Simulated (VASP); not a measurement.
# Na (I4/mmm) in VASP: single point with PBEsol

Aim: the single point of Na with PBEsol.

All numbers are computed with VASP 6.6.1; they aren't measurements. Logs are shortened: lines on timing, memory, paths and dates and some standing lists are left out, and cuts for length are marked.

## 1. The cell of the first run

It takes space group I4/mmm (No. 139, tetragonal). The conventional cell has a = 4.683 Å, b = 4.683 Å, c = 4.350 Å, α = 90.00°, β = 90.00°, γ = 90.00°. Na (site symmetry 4/mmm) has 14 Na at 3.96 to 4.68 Å within 5.2 Å.

## 2. Single point, PBEsol

INCAR reads:

```
SYSTEM = Na
  ALGO = Normal
  EDIFF = 1E-6
  ENCUT = 500
  GGA = PS
  GGA_COMPAT = .False.
  ISIF = 2
  ISMEAR = 0
  LASPH = .True.
  LCHARG = .False.
  LREAL = .False.
  LWAVE = .False.
  NBANDS = 10
  NELM = 120
  PREC = Accurate
  SIGMA = 0.1
```

KPOINTS reads:

```
k-points
0
Gamma
  6 6 6
  0 0 0
```

POSCAR reads:

```
Na
1.0
   -2.3413029243      2.3413029243      2.1751101826
    2.3413029243     -2.3413029243      2.1751101826
    2.3413029243      2.3413029243     -2.1751101826
Na
1
Direct
    0.0000000000      0.0000000000      0.0000000000
```

Potentials or basis: VASP PAW PBE potentials, release 64 (Na_pv).

The run is started by

```sh
cat potpaw_PBE.64/Na_pv/POTCAR > POTCAR
mpirun -np 1 vasp_std > vasp.out
```

OUTCAR:

```text
SYSTEM = Na
   EDIFF = 1E-6
   ENCUT = 500
   GGA = PS
   ISIF = 2
   ISMEAR = 0
   LASPH = .True.
   LREAL = .False.
   NELM = 120
   PREC = Accurate

 ion  position               nearest neighbor table
   1  0.000  0.000  0.000-

  LATTYP: Found a body centered tetragonal cell.
 ALAT       =     4.6826058486
 C/A-ratio  =     0.9290169845

  Lattice vectors:

 A1 = (  -2.3413029243,   2.3413029243,   2.1751101826)
 A2 = (   2.3413029243,  -2.3413029243,   2.1751101826)
 A3 = (   2.3413029243,   2.3413029243,  -2.1751101826)

Analysis of symmetry for initial positions (statically):
=====================================================================
 Subroutine PRICEL returns:
 Original cell was already a primitive cell.

 Routine SETGRP: Setting up the symmetry group for a
 body centered tetragonal supercell.

 Subroutine GETGRP returns: Found 16 space group operations
 (whereof 16 operations were pure point group operations)
 out of a pool of 16 trial point group operations.

The static configuration has the point symmetry D_4h.

Analysis of symmetry for dynamics (positions and initial velocities):
=====================================================================
 Subroutine PRICEL returns:
 Original cell was already a primitive cell.

 Routine SETGRP: Setting up the symmetry group for a
 body centered tetragonal supercell.

 Subroutine GETGRP returns: Found 16 space group operations
 (whereof 16 operations were pure point group operations)
 out of a pool of 16 trial point group operations.

The dynamic configuration has the point symmetry D_4h.

 Subroutine INISYM returns: Found 16 space group operations
 (whereof 16 operations are pure point group operations),
 and found     1 'primitive' translations

----------------------------------------------------------------------------------------

                                     Primitive cell

  volume of cell :      47.6932

  direct lattice vectors                    reciprocal lattice vectors
    -2.341302924  2.341302924  2.175110183     0.000000000  0.213556304  0.229873412
     2.341302924 -2.341302924  2.175110183     0.213556304  0.000000000  0.229873412
     2.341302924  2.341302924 -2.175110183     0.213556304  0.213556304  0.000000000

  length of vectors
     3.961628841  3.961628841  3.961628841     0.313764372  0.313764372  0.302014222

[... 82 lines left out ...]
   IBRION =     -1    ionic relax: 0-MD 1-quasi-New 2-CG
   NFREE  =      0    steps in history (QN), initial steepest desc. (CG)
   ISIF   =      2    stress and relaxation
   ISYM   =      2    0-nonsym 1-usesym 2-fastsym
   POTIM  = 0.5000    time-step for ionic-motion
   TEBEG  =    0.0;   TEEND  =   0.0 temperature during run
   PSTRESS=    0.0 pullay stress
   NELECT =       7.0000    total number of electrons
   NUPDOWN=      -1.0000    fix difference up-down
   EMIN   =  10.00;   EMAX   =-10.00  energy-range for DOS
   EFERMI =   0.00;   METHOD = LEGACY
   ISMEAR =     0;   SIGMA  =   0.10  broadening in eV -4-tet -1-fermi 0-gaus
   EFERMI_NEDOS =   21; number of points for ismear=-14 and -15
   IALGO  =     38    algorithm
   IMIX   =      4    mixing-type and parameters
     AMIX     =   0.40;   BMIX     =  1.00
     AMIX_MAG =   1.60;   BMIX_MAG =  1.00
  volume/ion in A,a.u.               =      47.69       321.85
  Fermi-wavevector in a.u.,A,eV,Ry     =   0.863552  1.631877 10.146174  0.745723
  Thomas-Fermi vector in A             =   1.981519
   LORBIT       =      0    0 simple, 1 ext, 2 COOP (PROOUT), +10 PAW based schemes
   GGA     = PS    functional components
   LHFCALC =     F    Hartree Fock is set to
   AEXX    =    0.0000 exact exchange contribution
   IVDW    =     0    specifies the selected vdW correction
   LEPSILON=     F    determine dielectric tensor
   LRPA    =     F    only Hartree local field effects (RPA)
 non-spin polarized calculation
 Gauss-broadening in eV      SIGMA  =   0.10
  energy-cutoff  :      500.00
  volume of cell :       47.69
 maximum number of plane-waves:      1224
 NGX is ok and might be reduce to    30
   NGX = 15   NGY = 15   NGZ = 15

 number of electron       6.9999998 magnetization

 Free energy of the ion-electron system (eV)
  ---------------------------------------------------
  ext. energy  EPLUGINS =         0.00000000
  ---------------------------------------------------
  free energy    TOTEN  =        -1.32201559 eV

  energy without entropy =       -1.31524933  energy(sigma->0) =       -1.31863246

 E-fermi :  -0.3087     XC(G=0):  -5.8762

 val. band max:       -0.3859921211   @ k =   0.5000   0.3333   0.0000
 cond. band min:      -0.2975107460   @ k =   0.5000   0.1667   0.0000
 fundamental gap:      0.0884813751
 Fermi energy:        -0.3086962574

 k-point     1 :       0.0000    0.0000    0.0000
  band No.  band energies     occupation
      1     -25.3403      2.00000
      2     -25.3395      2.00000
      3     -25.3395      2.00000
      4      -3.1001      2.00000
      5       9.2592      0.00000
      6      10.2381      0.00000
      7      10.2381      0.00000
      8      10.2768      0.00000
      9      10.3526      0.00000
     10      10.3527      0.00000
[... 287 lines left out ...]
 k-point    24 :      -0.1667   -0.3333    0.1667
  band No.  band energies     occupation
      1     -25.3504      2.00000
      2     -25.3448      2.00000
      3     -25.3429      2.00000
      4      -0.9012      2.00000
      5       3.5540      0.00000
      6       5.4307      0.00000
      7       6.1758      0.00000
      8       8.0780      0.00000
      9       9.6555      0.00000
     10      10.7607      0.00000

 [... further k-points ...]

------------------------ aborting loop because EDIFF is reached ----------------------------------------

  FORCE on cell =-STRESS in cart. coord.  units (eV):
  Direction    XX          YY          ZZ          XY          YZ          ZX
  --------------------------------------------------------------------------------------
  -------------------------------------------------------------------------------------
  Total       -0.3351059     -0.3351059     -0.4531560      0.0000000     -0.0000000      0.0000000
  in kB      -11.2573490    -11.2573490    -15.2230574      0.0000000     -0.0000000      0.0000000
  external PRESSURE =     -12.5792518 kB  Pullay stress =       0.0000000 kB

 VOLUME and BASIS-vectors are now :
 -----------------------------------------------------------------------------
  energy-cutoff  :      500.00
  volume of cell :       47.69
      direct lattice vectors                 reciprocal lattice vectors
    -2.341302924  2.341302924  2.175110183     0.000000000  0.213556304  0.229873412
     2.341302924 -2.341302924  2.175110183     0.213556304  0.000000000  0.229873412
     2.341302924  2.341302924 -2.175110183     0.213556304  0.213556304  0.000000000

 POSITION                                       TOTAL-FORCE (eV/Angst)
 -----------------------------------------------------------------------------------
      0.00000      0.00000      0.00000         0.000000      0.000000     -0.000000
 -----------------------------------------------------------------------------------
    total drift:                               -0.000000     -0.000000      0.000000

  FREE ENERGIE OF THE ION-ELECTRON SYSTEM (eV)
  ---------------------------------------------------
  free  energy   TOTEN  =        -1.3220155938 eV

  energy  without entropy=       -1.3152493339  energy(sigma->0) =       -1.31863246
```

It took 4.2 s on 1 thread of Intel Xeon 6975P-C (Granite Rapids), shared host; peak memory 0.15 GiB.

Results:

* Free energy: -1.3220 eV
* Pressure: -1.3 GPa

Caveat: the PAW data sets were made with another functional, which shifts forces and pressure a little.
